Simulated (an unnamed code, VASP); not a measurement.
# Two plane-wave programs on Cu

```
Cu
1.0
     0.00000    1.78500    1.78500
     1.78500    0.00000    1.78500
     1.78500    1.78500    0.00000
Cu
1
Direct
  0.00000 0.00000 0.00000
```

Alike in both runs: task relaxation of cell and atoms; functional PBE; k mesh 10 × 10 × 10; occupations gaussian, width 0.1 eV; no spin polarisation.

|  | VASP | unnamed code |
| --- | --- | --- |
| version | VASP 6.6.1 | unnamed code |
| potentials or method | VASP PAW PBE potentials, release 64 (Cu) | scalar-relativistic, plane waves, PAW |
| plane-wave cutoff (eV) | 600 | 420 |
| valence electrons in the cell | 11 | 19 |

```csv
,VASP,unnamed code,unnamed code less VASP
"gap on the k mesh at the Fermi level, each at its own relaxed structure (eV)",none,none,-
relaxed volume (Å³/atom),12.02,11.93,-0.090
relaxed length of the cell vector where the two differ most in proportion (Å),2.571,2.565,-0.0064
```

A gap of «none» marks a metal or a gap that the smearing closes. VASP's potentials hold 11 valence electrons a cell and the unnamed code's 19, so a difference there can come from the potentials and not from the codes.

How long it took:

|  | VASP | unnamed code |
| --- | --- | --- |
| wall time | not given | 0.67 s |
| run on | 1 core | 4 threads |
| processor | Intel Xeon 8259CL | Intel Xeon 6975P-C (Granite Rapids) |
| launch command | `mpirun -np 1 vasp_std > vasp.out` | `dft run input.yaml --threads 4 --pin off --max-ram 12288MiB --backend cpu --events-out ev --progress --plain --runs-dir out` |

Each time is that of a single run on a host shared with other jobs, which can slow it. The unnamed code's time covers its whole relaxation, of 4 steps. The unnamed code was a development build.
